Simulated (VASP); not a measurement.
Input of a VASP 6.6.1 run:

INCAR

```
PREC = Accurate
ENCUT = 520
EDIFF = 1E-6
ISMEAR = -1
SIGMA = 0.05
LREAL = Auto
LASPH = T
NELM = 120
ALGO = Normal
ISIF = 2
LWAVE = F
LCHARG = F
NBANDS = 128
GGA_COMPAT = F
NELMDL = -8
```

Contents of KPOINTS:

```
regular mesh
0
Gamma
  2 2 1
```

File POSCAR:

```
Cd9O8
1.0
    6.6892300000      0.0000000000      0.0000000000
    3.3446150000      5.7930430000      0.0000000000
    0.0000000000      0.0000000000     15.0963000000
Cd O
9 8
Direct
    0.0000000000      0.0000000000      0.0662413969
    0.0000007345      0.4999962887      0.0662413969
    0.4999977576      0.0000000000      0.0662413969
    0.4999984921      0.4999962887      0.0662413969
    0.6261282702      0.7332933659      0.3351019786
    0.6144361588      0.2513877422      0.2573345787
    0.1939639928      0.7208991889      0.2897928632
    0.0908883537      0.3310177397      0.2435033750
    0.2664906526      0.3551328723      0.4232957745
    0.3364381322      0.8483451616      0.1256400575
    0.3677833291      0.3672508559      0.1654445129
    0.8528088524      0.8376944552      0.1249378987
    0.8455022418      0.3351779022      0.0980041467
   -0.0258731040      0.6146510564      0.3606247889
   -0.0189503935      0.1080433893      0.2848578791
    0.4624022532      0.5301013647      0.3810668839
    0.4752506915      1.0880292102      0.3404741559
```

Potentials or basis: VASP PAW LDA potentials, release 64 (Cd_sv_GW, O).

Command:

```sh
$ cat potpaw_LDA.64/Cd_sv_GW/POTCAR potpaw_LDA.64/O/POTCAR > POTCAR
$ mpirun -np 1 vasp_std > vasp.out
```

Task: Predict the largest force.

Result: 3.884 eV/Å.

Task: What does it give for the band gap on the k mesh?

Result: 0.44 eV.

Forces in eV/Å, atoms in the order of the input:
```
Cd   0.893 -0.966  0.200
Cd   3.485  1.580 -0.670
Cd   1.056  1.162  0.562
Cd  -1.266  0.736 -0.137
Cd  -0.724 -0.261  0.824
Cd   2.515 -1.292  1.748
Cd  -0.301  2.226 -0.704
Cd   0.266 -0.904  0.320
Cd   0.557 -0.001  0.046
O   -0.379 -0.788 -0.240
O   -2.301  0.371 -0.534
O   -1.631 -0.777 -0.132
O   -1.487 -0.182  0.715
O   -0.086 -0.482 -0.737
O   -0.626 -0.356 -0.323
O    0.635  0.101 -0.717
O   -0.607 -0.166 -0.222
```

Caveat: the k points lie up to 0.54 Å⁻¹ apart; there is no dipole correction, which matters where the two faces differ.

The LDA single point behind this (17 atoms in its input) needed 29 min of wall time on one MPI rank of AMD EPYC 7R43 (Zen 3). The host was shared, so the time is rough.
